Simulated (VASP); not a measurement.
# HC12 (a cell with a defect) in VASP: a series of runs

The runs below take HC12 (a cell with a defect) through single point, with PBE.

All numbers are computed with VASP 6.6.1; they aren't measurements. Logs are shortened: lines on timing, memory, paths and dates and some standing lists are left out, and cuts for length are marked.

## Step 1: The cell of the first run

The cell holds a defect, 13 atoms: a = 4.374 Å, b = 4.374 Å, c = 4.374 Å, α = 80.41°, β = 70.53°, γ = 60.00°.

## Step 2: Single point, PBE

INCAR

```
  PREC = Accurate
  ENCUT = 520
  EDIFF = 1E-7
  ISMEAR = 0
  SIGMA = 0.05
  LREAL = F
  LASPH = T
  NELM = 80
  ALGO = Normal
  ISIF = 2
  LWAVE = F
  LCHARG = T
  GGA = PE
  LELF = T
  LVHAR = T
  NELECT = 48.0
  NBANDS = 36
```

KPOINTS

```
Automatic mesh
0
Gamma
  6 6 6
```

POSCAR

```
HC12
1.0
   -3.5715485858     -1.7857742929     -1.7857742929
   -1.7857742929     -3.5715485858      1.7857742929
   -3.5715485858      1.7857742929      1.7857742929
C H
12 1
Direct
    0.9166666667      0.6666666667      0.2500000000
    0.5833333333      0.3333333333      0.2500000000
    0.2500000000      0.0000000000      0.2500000000
    0.0833333333      0.3333333333      0.7500000000
    0.7500000000      0.0000000000      0.7500000000
    0.4166666667      0.6666666667      0.7500000000
    0.5416666667      0.6666666667      0.3750000000
    0.2083333333      0.3333333333      0.3750000000
    0.8750000000      0.0000000000      0.3750000000
    0.7083333333      0.3333333333      0.8750000000
    0.3750000000      0.0000000000      0.8750000000
    0.0416666667      0.6666666667      0.8750000000
    0.6875000000      0.8750000000     -0.1875000000
```

Potentials or basis: VASP PAW PBE potentials, release 64 (C, H).

On the command line:

```bash
$ cat potpaw_PBE.64/C/POTCAR potpaw_PBE.64/H/POTCAR > POTCAR
$ mpirun -np 1 vasp_std > vasp.out
```

OUTCAR:

```text
PREC = Accurate
   ENCUT = 520
   EDIFF = 1E-7
   ISMEAR = 0
   LREAL = F
   LASPH = T
   NELM = 80
   ISIF = 2
   GGA = PE
   NELECT = 48.0

 ion  position               nearest neighbor table
   1  0.917  0.667  0.250-   9 1.55   7 1.55  12 1.55   8 1.55
   2  0.583  0.333  0.250-   8 1.55  10 1.55   9 1.55   7 1.55
   3  0.250  0.000  0.250-   8 1.55   9 1.55  11 1.55   7 1.55
   4  0.083  0.333  0.750-   8 1.55  10 1.55  11 1.55  12 1.55
   5  0.750  0.000  0.750-  13 0.71  10 1.55  11 1.55   9 1.55  12 1.55
   6  0.417  0.667  0.750-  11 1.55   7 1.55  12 1.55  10 1.55
   7  0.542  0.667  0.375-   1 1.55   6 1.55   3 1.55   2 1.55
   8  0.208  0.333  0.375-   3 1.55   2 1.55   4 1.55   1 1.55
   9  0.875  0.000  0.375-   1 1.55   3 1.55   5 1.55   2 1.55
  10  0.708  0.333  0.875-   5 1.55   4 1.55   2 1.55   6 1.55
  11  0.375  0.000  0.875-  13 1.14   6 1.55   3 1.55   5 1.55   4 1.55
  12  0.042  0.667  0.875-  13 1.45   6 1.55   1 1.55   5 1.55   4 1.55
  13  0.688  0.875  0.812-   5 0.71  11 1.14  12 1.45

 -----------------------------------------------------------------------------
|                                                                             |
|           W    W    AA    RRRRR   N    N  II  N    N   GGGG   !!!           |
|           W    W   A  A   R    R  NN   N  II  NN   N  G    G  !!!           |
|           W    W  A    A  R    R  N N  N  II  N N  N  G       !!!           |
|           W WW W  AAAAAA  RRRRR   N  N N  II  N  N N  G  GGG   !            |
|           WW  WW  A    A  R   R   N   NN  II  N   NN  G    G                |
|           W    W  A    A  R    R  N    N  II  N    N   GGGG   !!!           |
|                                                                             |
|     The distance between some ions is very small. Please check the          |
|     nearest-neighbor list in the OUTCAR file.                               |
|     I HOPE YOU KNOW WHAT YOU ARE DOING!                                     |
|                                                                             |
 -----------------------------------------------------------------------------

  LATTYP: Found a base centered monoclinic cell.
 ALAT       =     4.3742358134
 B/A-ratio  =     1.7320508076
 C/A-ratio  =     1.0000000000
 COS(beta)  =    -0.3333333333

  Lattice vectors:

 A1 = (   1.7857742929,  -1.7857742929,   3.5715485858)
 A2 = (   1.7857742929,   3.5715485858,  -1.7857742929)
 A3 = (  -3.5715485858,   1.7857742929,   1.7857742929)

Analysis of symmetry for initial positions (statically):
=====================================================================
 Subroutine PRICEL returns:
 Original cell was already a primitive cell.

 Routine SETGRP: Setting up the symmetry group for a
[... 163 lines left out ...]
  volume/ion in A,a.u.               =       5.26        35.47
  Fermi-wavevector in a.u.,A,eV,Ry     =   1.455241  2.750007 28.813417  2.117726
  Thomas-Fermi vector in A             =   2.572298
   LORBIT       =      0    0 simple, 1 ext, 2 COOP (PROOUT), +10 PAW based schemes
   GGA     = PE    functional components
   LHFCALC =     F    Hartree Fock is set to
   AEXX    =    0.0000 exact exchange contribution
   IVDW    =     0    specifies the selected vdW correction
   LEPSILON=     F    determine dielectric tensor
   LRPA    =     F    only Hartree local field effects (RPA)
 non-spin polarized calculation
 Gauss-broadening in eV      SIGMA  =   0.05
  energy-cutoff  :      520.00
  volume of cell :       68.34
 maximum number of plane-waves:      1862
 NGX is ok and might be reduce to    36

 number of electron      48.0000002 magnetization

 Free energy of the ion-electron system (eV)
  ---------------------------------------------------
  ext. energy  EPLUGINS =         0.00000000
  ---------------------------------------------------
  free energy    TOTEN  =      -111.91014386 eV

  energy without entropy =     -111.91014386  energy(sigma->0) =     -111.91014386

 E-fermi :  10.0340     XC(G=0): -13.1969

 val. band max:        9.7972417585   @ k =   0.0000   0.0000   0.0000
 cond. band min:      12.9372280830   @ k =   0.5000   0.0000   0.5000
 fundamental gap:      3.1399863245
 Fermi energy:        10.0339988558

 k-point     1 :       0.0000    0.0000    0.0000
  band No.  band energies     occupation
      1     -13.2227      2.00000
      2      -8.7293      2.00000
      3      -5.2640      2.00000
      4      -4.5473      2.00000
      5      -4.1526      2.00000
      6      -3.9563      2.00000
[... 925 lines left out ...]
     35      19.0041      0.00000
     36      20.0291      0.00000

 [... further k-points ...]

------------------------ aborting loop because EDIFF is reached ----------------------------------------

  FORCE on cell =-STRESS in cart. coord.  units (eV):
  Direction    XX          YY          ZZ          XY          YZ          ZX
  --------------------------------------------------------------------------------------
  -------------------------------------------------------------------------------------
  Total       -4.8254896     18.1817691     -7.3290052     10.2857656      0.8783157      3.5883168
  in kB     -113.1334476    426.2709877   -171.8282891    241.1494406     20.5920820     84.1279711
  external PRESSURE =      47.1030837 kB  Pullay stress =       0.0000000 kB

 VOLUME and BASIS-vectors are now :
 -----------------------------------------------------------------------------
  energy-cutoff  :      520.00
  volume of cell :       68.34
      direct lattice vectors                 reciprocal lattice vectors
    -3.571548586 -1.785774293 -1.785774293    -0.139995296 -0.046665099 -0.233325493
    -1.785774293 -3.571548586  1.785774293     0.000000000 -0.186660394  0.186660394
    -3.571548586  1.785774293  1.785774293    -0.139995296  0.139995296  0.139995296

 POSITION                                       TOTAL-FORCE (eV/Angst)
 -----------------------------------------------------------------------------------
     -5.35732     -3.57155     -0.00000        -0.067067      0.125089      0.349177
     -3.57155     -1.78577     -0.00000        -0.169639      0.231464      0.259048
     -1.78577      0.00000      0.00000        -0.765281      0.131556      0.169168
     -3.57155      0.00000      1.78577         0.353209     -0.690958     -0.706848
     -5.35732      0.00000      0.00000       -15.267597    -46.719531     -1.450814
     -5.35732     -1.78577      1.78577         0.691754     -0.296821     -0.475889
     -4.46444     -2.67866      0.89289         0.180251     -0.110094     -0.193755
     -2.67866     -0.89289      0.89289         0.174500     -0.292500     -0.296902
     -4.46444     -0.89289     -0.89289         0.728479     -0.352439     -0.418637
     -6.25021     -0.89289      0.89289        -0.536380      0.989303      0.668192
     -4.46444      0.89289      0.89289         4.026024      2.458710      5.346029
     -4.46444     -0.89289      2.67866        -2.473326      0.943304     -1.476005
     -6.91988     -2.90188      1.78577        13.125073     43.582914     -1.772764
 -----------------------------------------------------------------------------------
    total drift:                                0.000015     -0.000128      0.000099

  FREE ENERGIE OF THE ION-ELECTRON SYSTEM (eV)
  ---------------------------------------------------
  free  energy   TOTEN  =      -111.9101438579 eV

  energy  without entropy=     -111.9101438579  energy(sigma->0) =     -111.91014386
```

It took 6.9 min on 1 thread of Intel Xeon Platinum 8488C (Sapphire Rapids), shared host; peak memory 0.31 GiB.

Results:

```
Free energy   : -111.9101 eV
Largest force : 49.172 eV/Å
```

Forces in eV/Å, atoms in the order of the input:
```
C    -0.067   0.125   0.349
C    -0.170   0.231   0.259
C    -0.765   0.132   0.169
C     0.353  -0.691  -0.707
C   -15.268 -46.720  -1.451
C     0.692  -0.297  -0.476
C     0.180  -0.110  -0.194
C     0.174  -0.292  -0.297
C     0.728  -0.352  -0.419
C    -0.536   0.989   0.668
C     4.026   2.459   5.346
C    -2.473   0.943  -1.476
H    13.125  43.583  -1.773
```

Caveat: the cell carries a net charge on a neutralising background, which shifts energy and pressure; the cell is charged against a uniform background, so pressure and absolute levels hang on convention; atoms lie so close that the PAW spheres overlap strongly, which falsifies energies and pressures.

(Continued in part 2 of 2.)
